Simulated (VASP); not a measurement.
Write the native input for VASP 6.6.1 that does the following.

```yaml
Task: single point
Functional: PBE
Potentials_or_basis: VASP PAW PBE potentials, release 64 (Zr_sv, Bi_d, As)
Cutoff: 500 eV
k_mesh: 3 × 3 × 4
Occupations: gaussian, width 0.1 eV
Spin: collinear spin
Starting_moments: "[1.0, 1.0, 1.0, 0.0, 0.0, 0.0] μB"
Dipole_correction: no
Further_INCAR_settings: ALGO = Normal; EDIFF = 1e-06; NBANDS = 44
```

The structure of Zr3BiAs2 lies in POSCAR:

```
Zr3BiAs2
1.0
    5.8668384200      0.0000000000      0.0000000000
   -2.9334192100      5.0808311200      0.0000000000
    0.0000000000      0.0000000000      4.5064397200
Zr Bi As
3 1 2
Direct
    0.5000000000      0.0000000000      0.5000000000
    0.5000000000      0.5000000000      0.5000000000
    0.0000000000      0.5000000000      0.5000000000
    0.0000000000      0.0000000000      0.0000000000
    0.6666666700      0.3333333300      0.0000000000
    0.3333333300      0.6666666700      0.0000000000
```

The cell was generated, and may not be a known phase.

One way to write it, as run:

INCAR

```
SYSTEM = Zr3BiAs2
PREC = Accurate ; ENCUT = 500
EDIFF = 1E-6 ; ISMEAR = 0
SIGMA = 0.1 ; LREAL = .FALSE.
LASPH = .TRUE. ; NELM = 200
ALGO = Normal ; ISIF = 2
LWAVE = .FALSE. ; LCHARG = .FALSE.
ISPIN = 2 ; MAGMOM = 1 1 1 0 0 0
LORBIT = 11 ; LMAXMIX = 4
GGA = PE ; NBANDS = 44
GGA_COMPAT = .FALSE.
```

KPOINTS

```
regular mesh
0
G
  3 3 4
  0 0 0
```

Potentials or basis: VASP PAW PBE potentials, release 64 (Zr_sv, Bi_d, As).

Command:

```bash
$ cat potpaw_PBE.64/Zr_sv/POTCAR potpaw_PBE.64/Bi_d/POTCAR potpaw_PBE.64/As/POTCAR > POTCAR
$ mpirun -np 1 vasp_std > vasp.out
```

It gave:

```
Pressure                                              : 3.0 GPa
Net moment                                            : 0.01 μB per cell
Valence electrons inside the program's atomic spheres : Zr 9.94; Bi 12.68; As 2.82
```

Caveat: the k points lie up to 0.41 Å⁻¹ apart.

Run time: 2.7 min on 1 thread of Intel Xeon 8481C, on a shared host, peak memory 0.38 GiB.
